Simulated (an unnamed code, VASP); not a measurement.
Sr2AlO in VASP and in the unnamed code

```
Sr Al O
1.0
     3.30920   -1.93055    0.00000
     3.30920    1.93055    0.00000
    -0.07839    0.00000   16.14708
Sr Al O
4 2 2
Direct
  0.33454 0.33454 0.38259
  0.66546 0.66546 0.61741
  0.32880 0.32880 0.79988
  0.67120 0.67120 0.20012
  0.66737 0.66737 0.95155
  0.33263 0.33263 0.04845
  0.99990 0.99990 0.30282
  0.00010 0.00010 0.69718
```

Change from the starting cell: the structure that the rattled cell fell into.

Alike in both runs: task single point; functional PBE; k mesh 6 × 6 × 1; occupations gaussian, width 0.1 eV; collinear spin.

|  | VASP | unnamed code |
| --- | --- | --- |
| version | VASP 6.6.1 | unnamed code |
| potentials or method | VASP PAW PBE potentials, release 64 (Sr_sv, Al, O), cutoff 600 eV | scalar-relativistic, plane waves, PAW |
| valence electrons in the cell | 58 | 58 |

The unnamed code gave:

- gap on the k mesh at the Fermi level (eV): none
- pressure (GPa): 0.0
- traceless stress, the component that is largest in VASP (GPa): 0.04
- rms of the force components (eV/Å): 0.024
- net moment per atom (μB): 0.01

Question: Which values does VASP return?

Answer: gap on the k mesh at the Fermi level (eV): none; pressure (GPa): 0.1; traceless stress, the component that is largest in VASP (GPa): 0.05; rms of the force components (eV/Å): 0.024; net moment per atom (μB): 0.01.

Atom by atom the forces differ by 0.014 eV/Å (rms over components). A gap of «none» marks a metal or a gap that the smearing closes. The unnamed code's warnings: seeded moment not kept.

The k mesh is coarse, so the values compare programs but aren't converged.

Cost of the runs:

|  | VASP | unnamed code |
| --- | --- | --- |
| wall time | not given | 7.3 s |
| run on | 1 core | 1 thread |
| processor | Intel Xeon 8259CL | AMD EPYC 9R45 (Zen 5) |
| launch command | `mpirun -np 1 vasp_std > vasp.out` | `dft run input.yaml --threads 1 --pin off --max-ram 2560MiB --backend cpu --events-out ev --progress --plain --runs-dir out` |

Each time is that of a single run on a host shared with other jobs, which can slow it. A run may also have computed things that aren't shown. The unnamed code was a development build. These times show the scale of the cost.
